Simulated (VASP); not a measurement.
# SiSnSeS2 (P3m1) in VASP: notebook

SiSnSeS2 is run at these levels: PBE; tasks: single point.

Everything below comes from runs of VASP 6.6.1. Logs are shortened: lines on timing, memory, paths and dates and some standing lists are left out, and cuts for length are marked.

## Step 1: The cell of the first run

The structure is trigonal, space group P3m1 (No. 156). Conventional cell: a = 3.774 Å, b = 3.774 Å, c = 9.203 Å, α = 90.00°, β = 90.00°, γ = 120.00°. Si (site symmetry 3m) has 3 S at 2.44 Å and 3 Se at 2.60 Å within 3.2 Å. Sn (site symmetry 3m) has 3 S at 2.59 Å and 3 Se at 2.98 Å within 3.4 Å. Within 3.4 Å of Se (site symmetry 3m) lie 3 Si at 2.60 Å and 3 Sn at 2.98 Å and 3 S at 3.33 Å. S (site symmetry 3m) has 3 Sn at 2.59 Å within 3.4 Å. S (site symmetry 3m) has 3 Si at 2.44 Å within 3.2 Å.

The cell was generated, and may not be a known phase.

## Step 2: Single point, PBE

INCAR reads:

```
  ALGO = Normal
  EDIFF = 1E-6
  ENCUT = 500
  GGA = PE
  GGA_COMPAT = F
  ISIF = 2
  ISMEAR = 0
  LASPH = T
  LCHARG = T
  LELF = T
  LREAL = F
  LVHAR = T
  LWAVE = F
  NBANDS = 26
  NELM = 120
  PREC = Accurate
  SIGMA = 0.15
```

KPOINTS reads:

```
k-points
0
Gamma
  3 3 2
```

POSCAR reads:

```
SiSnSeS2
1.0
    3.7737804349      0.0000000024      0.0000000000
   -1.8868902195      3.2681897237      0.0000000000
    0.0000000000      0.0000000000      9.2030579824
Si Sn Se S
1 1 1 2
Direct
    0.3333333333      0.6666666667      0.1874252101
    0.6666666667      0.3333333333      0.8123615630
    0.0000000000      0.0000000000      0.0333474445
    0.3333333333      0.6666666667      0.6596883042
    0.6666666667      0.3333333333      0.3071774682
```

Potentials or basis: VASP PAW PBE potentials, release 64 (Si, Sn_d, Se, S).

Started as:

```bash
$ cat potpaw_PBE.64/Si/POTCAR potpaw_PBE.64/Sn_d/POTCAR potpaw_PBE.64/Se/POTCAR potpaw_PBE.64/S/POTCAR > POTCAR
$ mpirun -np 1 vasp_std > vasp.out
```

OUTCAR:

```text
EDIFF = 1E-6
   ENCUT = 500
   GGA = PE
   ISIF = 2
   ISMEAR = 0
   LASPH = T
   LREAL = F
   NELM = 120
   PREC = Accurate

 ion  position               nearest neighbor table
   1  0.333  0.667  0.187-   5 2.44   5 2.44   5 2.44   3 2.60   3 2.60   3 2.60
   2  0.667  0.333  0.812-   4 2.59   4 2.59   4 2.59   3 2.98   3 2.98   3 2.98
   3  0.000  0.000  0.033-   1 2.60   1 2.60   1 2.60   2 2.98   2 2.98   2 2.98
   4  0.333  0.667  0.660-   2 2.59   2 2.59   2 2.59
   5  0.667  0.333  0.307-   1 2.44   1 2.44   1 2.44

  LATTYP: Found a hexagonal cell.
 ALAT       =     3.7737804349
 C/A-ratio  =     2.4386840043

  Lattice vectors:

 A1 = (   3.7737804349,   0.0000000024,   0.0000000000)
 A2 = (  -1.8868902195,   3.2681897237,   0.0000000000)
 A3 = (   0.0000000000,   0.0000000000,   9.2030579824)

Analysis of symmetry for initial positions (statically):
=====================================================================
 Subroutine PRICEL returns:
 Original cell was already a primitive cell.

 Routine SETGRP: Setting up the symmetry group for a
 hexagonal supercell.

 Subroutine GETGRP returns: Found  6 space group operations
 (whereof  6 operations were pure point group operations)
 out of a pool of 24 trial point group operations.

The static configuration has the point symmetry C_3v.

Analysis of symmetry for dynamics (positions and initial velocities):
=====================================================================
 Subroutine PRICEL returns:
 Original cell was already a primitive cell.

 Routine SETGRP: Setting up the symmetry group for a
 hexagonal supercell.

 Subroutine GETGRP returns: Found  6 space group operations
 (whereof  6 operations were pure point group operations)
 out of a pool of 24 trial point group operations.

The dynamic configuration has the point symmetry C_3v.

 Subroutine INISYM returns: Found  6 space group operations
 (whereof  6 operations are pure point group operations),
 and found     1 'primitive' translations

----------------------------------------------------------------------------------------

                                     Primitive cell

  volume of cell :     113.5053

  direct lattice vectors                    reciprocal lattice vectors
     3.773780435  0.000000002  0.000000000     0.264986270  0.152989894  0.000000000
    -1.886890219  3.268189724  0.000000000    -0.000000000  0.305979788  0.000000000
     0.000000000  0.000000000  9.203057982     0.000000000  0.000000000  0.108659535

  length of vectors
     3.773780435  3.773780435  9.203057982     0.305979788  0.305979788  0.108659535

  position of ions in fractional coordinates (direct lattice)
     0.333333333  0.666666667  0.187425210
     0.666666667  0.333333333  0.812361563
     0.000000000  0.000000000  0.033347445
     0.333333333  0.666666667  0.659688304
     0.666666667  0.333333333  0.307177468

  ion indices of the primitive-cell ions
   primitive index   ion index
                 1           1
                 2           2
                 3           3
                 4           4
                 5           5

----------------------------------------------------------------------------------------

 KPOINTS: k-points

Automatic generation of k-mesh.
 Grid dimensions read from file:
 generate k-points for:    3    3    2

 Generating k-lattice:

  Cartesian coordinates                     Fractional coordinates (reciprocal lattice)
     0.088328757  0.050996631  0.000000000     0.333333333  0.000000000  0.000000000
    -0.000000000  0.101993263  0.000000000     0.000000000  0.333333333  0.000000000
     0.000000000  0.000000000  0.054329767     0.000000000  0.000000000  0.500000000

  Length of vectors
     0.101993263  0.101993263  0.054329767

  Shift w.r.t. Gamma in fractional coordinates (k-lattice)
     0.000000000  0.000000000  0.000000000

 Subroutine IBZKPT returns following result:
 ===========================================

 Found      6 irreducible k-points:

 Following reciprocal coordinates:
            Coordinates               Weight
  0.000000  0.000000  0.000000      1.000000
  0.333333  0.000000  0.000000      6.000000
  0.333333  0.333333  0.000000      2.000000
  0.000000  0.000000  0.500000      1.000000
  0.333333  0.000000  0.500000      6.000000
  0.333333  0.333333  0.500000      2.000000
   k-points           NKPTS =      6   k-points in BZ     NKDIM =      6   number of bands    NBANDS=     26
   number of dos      NEDOS =    301   number of ions     NIONS =      5
   total plane-waves  NPLWV =  54880
   dimension x,y,z NGX =    28 NGY =   28 NGZ =   70
   dimension x,y,z NGXF=    56 NGYF=   56 NGZF=  140
   ions per type =               1   1   1   2
   NGX,Y,Z   is equivalent  to a cutoff of  12.33, 12.33, 12.64 a.u.
   NGXF,Y,Z  is equivalent  to a cutoff of  24.67, 24.67, 25.29 a.u.
 SYSTEM =  unknown system
   PREC   = accura    normal or accurate (medium, high low for compatibility)
   ISTART =      0    job   : 0-new  1-cont  2-samecut
   ICHARG =      2    charge: 1-file 2-atom 10-const
   ISPIN  =      1    spin polarized calculation?
   LNONCOLLINEAR =      F non collinear calculations
   LSORBIT =      F    spin-orbit coupling
   LASPH  =      T    aspherical Exc in radial PAW
   ENCUT  =  500.0 eV  36.75 Ry    6.06 a.u.   6.88  6.88 16.78*2*pi/ulx,y,z
   NELM   =    120;   NELMIN=  2; NELMDL= -5     # of ELM steps
   EDIFF  = 0.1E-05   stopping-criterion for ELM
   LREAL  =      F    real-space projection
   EDIFFG = 0.1E-04   stopping-criterion for IOM
   NSW    =      0    number of steps for IOM
   IBRION =     -1    ionic relax: 0-MD 1-quasi-New 2-CG
   NFREE  =      0    steps in history (QN), initial steepest desc. (CG)
   ISIF   =      2    stress and relaxation
   ISYM   =      2    0-nonsym 1-usesym 2-fastsym
   POTIM  = 0.5000    time-step for ionic-motion
   TEBEG  =    0.0;   TEEND  =   0.0 temperature during run
   PSTRESS=    0.0 pullay stress
   NELECT =      36.0000    total number of electrons
   NUPDOWN=      -1.0000    fix difference up-down
   EMIN   =  10.00;   EMAX   =-10.00  energy-range for DOS
   EFERMI =   0.00;   METHOD = LEGACY
   ISMEAR =     0;   SIGMA  =   0.15  broadening in eV -4-tet -1-fermi 0-gaus
   EFERMI_NEDOS =   21; number of points for ismear=-14 and -15
   IALGO  =     38    algorithm
   IMIX   =      4    mixing-type and parameters
     AMIX     =   0.40;   BMIX     =  1.00
     AMIX_MAG =   1.60;   BMIX_MAG =  1.00
  volume/ion in A,a.u.               =      22.70       153.19
  Fermi-wavevector in a.u.,A,eV,Ry     =   1.116444  2.109773 16.958947  1.246447
  Thomas-Fermi vector in A             =   2.253058
   LORBIT       =      0    0 simple, 1 ext, 2 COOP (PROOUT), +10 PAW based schemes
   GGA     = PE    functional components
   LHFCALC =     F    Hartree Fock is set to
   AEXX    =    0.0000 exact exchange contribution
   IVDW    =     0    specifies the selected vdW correction
   LEPSILON=     F    determine dielectric tensor
   LRPA    =     F    only Hartree local field effects (RPA)
 non-spin polarized calculation
 Gauss-broadening in eV      SIGMA  =   0.15
  energy-cutoff  :      500.00
  volume of cell :      113.51
 maximum number of plane-waves:      2907
 NGX is ok and might be reduce to    28
   NGX = 13   NGY = 13   NGZ = 33

 number of electron      36.0000003 magnetization

 Free energy of the ion-electron system (eV)
  ---------------------------------------------------
  ext. energy  EPLUGINS =         0.00000000
  ---------------------------------------------------
  free energy    TOTEN  =       -22.30962376 eV

  energy without entropy =      -22.30531217  energy(sigma->0) =      -22.30746797

 E-fermi :   5.7355     XC(G=0):  -9.4727

 val. band max:        5.5473865809   @ k =   0.3333   0.3333   0.5000
 cond. band min:       5.9744464170   @ k =   0.3333   0.0000   0.5000
 fundamental gap:      0.4270598362
 Fermi energy:         5.7354898093

 k-point     1 :       0.0000    0.0000    0.0000
  band No.  band energies     occupation
      1     -16.2059      2.00000
      2     -16.2059      2.00000
      3     -16.1625      2.00000
      4     -16.1485      2.00000
      5     -16.1485      2.00000
      6      -9.7940      2.00000
      7      -8.4624      2.00000
      8      -7.6992      2.00000
      9      -1.9419      2.00000
     10       0.1344      2.00000
     11       2.7123      2.00000
     12       2.7123      2.00000
     13       3.3317      2.00000
     14       3.3317      2.00000
     15       3.5684      2.00000
     16       3.5684      2.00000
     17       3.9408      2.00000
     18       4.5858      2.00000
     19       6.1042      0.00051
     20       6.6988      0.00000
     21       7.8800      0.00000
     22       7.8800      0.00000
     23       8.9355      0.00000
     24       9.5721      0.00000
     25       9.5721      0.00000
     26      11.8267      0.00000

 k-point     2 :       0.3333    0.0000    0.0000
  band No.  band energies     occupation
      1     -16.2363      2.00000
      2     -16.1744      2.00000
      3     -16.1727      2.00000
      4     -16.1443      2.00000
      5     -16.1335      2.00000
      6      -8.7646      2.00000
      7      -7.6333      2.00000
      8      -7.3263      2.00000
      9      -2.5457      2.00000
     10      -1.5616      2.00000
     11      -0.1953      2.00000
     12       1.2291      2.00000
     13       1.3843      2.00000
     14       2.1429      2.00000
     15       2.6370      2.00000
     16       3.5527      2.00000
     17       3.5895      2.00000
     18       4.1993      2.00000
     19       6.2028      0.00001
     20       7.6867      0.00000
     21       8.9939      0.00000
     22       9.0207      0.00000
     23       9.4647      0.00000
     24      10.5051      0.00000
     25      10.7508      0.00000
     26      11.7248      0.00000

 k-point     3 :       0.3333    0.3333    0.0000
  band No.  band energies     occupation
      1     -16.2238      2.00000
      2     -16.1926      2.00000
      3     -16.1576      2.00000
      4     -16.1562      2.00000
      5     -16.1265      2.00000
      6      -7.7999      2.00000
      7      -7.3582      2.00000
      8      -7.0389      2.00000
      9      -3.3662      2.00000
     10      -2.2611      2.00000
     11      -0.4519      2.00000
     12       0.1100      2.00000
     13       0.5110      2.00000
     14       0.8360      2.00000
     15       2.4825      2.00000
     16       3.0434      2.00000
     17       3.3608      2.00000
     18       5.0657      2.00000
     19       6.0496      0.00306
     20       8.1233      0.00000
     21       9.2969      0.00000
     22       9.7435      0.00000
     23      10.8960      0.00000
     24      11.0727      0.00000
     25      11.8484      0.00000
     26      12.4693      0.00000

 k-point     4 :       0.0000    0.0000    0.5000
  band No.  band energies     occupation
      1     -16.2059      2.00000
      2     -16.2059      2.00000
      3     -16.1625      2.00000
      4     -16.1485      2.00000
      5     -16.1485      2.00000
      6      -9.7766      2.00000
      7      -8.5629      2.00000
      8      -7.5877      2.00000
      9      -2.1768      2.00000
     10       0.6538      2.00000
     11       2.7148      2.00000
     12       2.7148      2.00000
     13       3.0694      2.00000
     14       3.3304      2.00000
     15       3.3304      2.00000
     16       3.5659      2.00000
     17       3.5659      2.00000
     18       5.1810      2.00000
     19       6.1875      0.00002
     20       6.6176      0.00000
     21       7.8552      0.00000
     22       7.8552      0.00000
     23       8.9839      0.00000
     24       9.6469      0.00000
     25       9.6469      0.00000
     26      11.8918      0.00000

 k-point     5 :       0.3333    0.0000    0.5000
  band No.  band energies     occupation
      1     -16.2363      2.00000
      2     -16.1744      2.00000
      3     -16.1727      2.00000
      4     -16.1443      2.00000
      5     -16.1335      2.00000
      6      -8.7513      2.00000
      7      -7.7233      2.00000
      8      -7.2441      2.00000
      9      -2.5360      2.00000
     10      -1.5677      2.00000
     11      -0.1823      2.00000
     12       1.0923      2.00000
     13       1.2427      2.00000
     14       2.4373      2.00000
     15       2.5648      2.00000
     16       3.5993      2.00000
     17       3.6712      2.00000
     18       4.3508      2.00000
     19       5.9744      0.02427
     20       7.4834      0.00000
     21       8.8988      0.00000
     22       9.1657      0.00000
     23       9.4054      0.00000
     24      10.6417      0.00000
     25      10.8407      0.00000
     26      11.6597      0.00000

 k-point     6 :       0.3333    0.3333    0.5000
  band No.  band energies     occupation
      1     -16.2238      2.00000
      2     -16.1926      2.00000
      3     -16.1576      2.00000
      4     -16.1562      2.00000
      5     -16.1264      2.00000
      6      -7.7998      2.00000
      7      -7.3579      2.00000
      8      -7.0383      2.00000
      9      -3.3770      2.00000
     10      -2.2887      2.00000
     11      -0.5028      2.00000
     12       0.2716      2.00000
     13       0.6753      2.00000
     14       0.9853      2.00000
     15       2.1675      2.00000
     16       2.6114      2.00000
     17       3.1620      2.00000
     18       5.5474      1.92385
     19       6.4419      0.00000
     20       8.5936      0.00000
     21       9.2138      0.00000
     22       9.4985      0.00000
     23      10.4430      0.00000
     24      10.9705      0.00000
     25      11.8903      0.00000
     26      11.9676      0.00000

------------------------ aborting loop because EDIFF is reached ----------------------------------------

  FORCE on cell =-STRESS in cart. coord.  units (eV):
  Direction    XX          YY          ZZ          XY          YZ          ZX
  --------------------------------------------------------------------------------------
  -------------------------------------------------------------------------------------
  Total       -0.0512747     -0.0512747      0.5308475     -0.0000000      0.0000000      0.0000000
  in kB       -0.7237653     -0.7237653      7.4931479     -0.0000000      0.0000000      0.0000000
  external PRESSURE =       2.0152057 kB  Pullay stress =       0.0000000 kB

 VOLUME and BASIS-vectors are now :
 -----------------------------------------------------------------------------
  energy-cutoff  :      500.00
  volume of cell :      113.51
      direct lattice vectors                 reciprocal lattice vectors
     3.773780435  0.000000002  0.000000000     0.264986270  0.152989894  0.000000000
    -1.886890219  3.268189724  0.000000000    -0.000000000  0.305979788  0.000000000
     0.000000000  0.000000000  9.203057982     0.000000000  0.000000000  0.108659535

 POSITION                                       TOTAL-FORCE (eV/Angst)
 -----------------------------------------------------------------------------------
     -0.00000      2.17879      1.72489         0.000000      0.000000     -0.013149
      1.88689      1.08940      7.47621        -0.000000     -0.000000      0.041137
      0.00000      0.00000      0.30690         0.000000      0.000000      0.028247
     -0.00000      2.17879      6.07115         0.000000      0.000000     -0.026993
      1.88689      1.08940      2.82697         0.000000      0.000000     -0.029242
 -----------------------------------------------------------------------------------
    total drift:                               -0.000000      0.000000     -0.000184

  FREE ENERGIE OF THE ION-ELECTRON SYSTEM (eV)
  ---------------------------------------------------
  free  energy   TOTEN  =       -22.3096237584 eV

  energy  without entropy=      -22.3053121748  energy(sigma->0) =      -22.30746797
```

Wall time 25 s (1 thread of Intel Xeon 8259CL, shared host); peak memory 0.23 GiB.

Results:

- Free energy: -22.3096 eV
- Pressure: 0.2 GPa
- Largest force: 0.041 eV/Å
- Band gap on the k mesh: 0.43 eV (least direct gap 0.89 eV)

Forces on the atoms (eV/Å):
```
Si   0.000  0.000 -0.013
Sn   0.000  0.000  0.041
Se   0.000  0.000  0.028
S    0.000  0.000 -0.027
S    0.000  0.000 -0.029
```

Levels at points of the mesh, in eV from the valence-band top:
```
           k point  band 14  band 15  band 16  band 17  band 18  band 19  band 20  band 21  band 22  band 23
(0.00, 0.00, 0.00)    -2.22    -1.98    -1.98    -1.61    -0.96     0.56     1.15     2.33     2.33     3.39
(0.00, 0.00, 0.50)    -2.22    -2.22    -1.98    -1.98    -0.37     0.64     1.07     2.31     2.31     3.44
```

Caveat: the k points lie up to 0.64 Å⁻¹ apart; semilocal functionals underestimate gaps, and a narrow one can read as zero; spin-orbit coupling is left out, which moves the levels of the heavy elements; this functional lacks dispersion, which binds layers or chains, so the pressure and a relaxed spacing across them are unreliable.

(Continued in part 2 of 2.)

The gap in the log of VASP goes by the Fermi energy; the results here count the filled bands.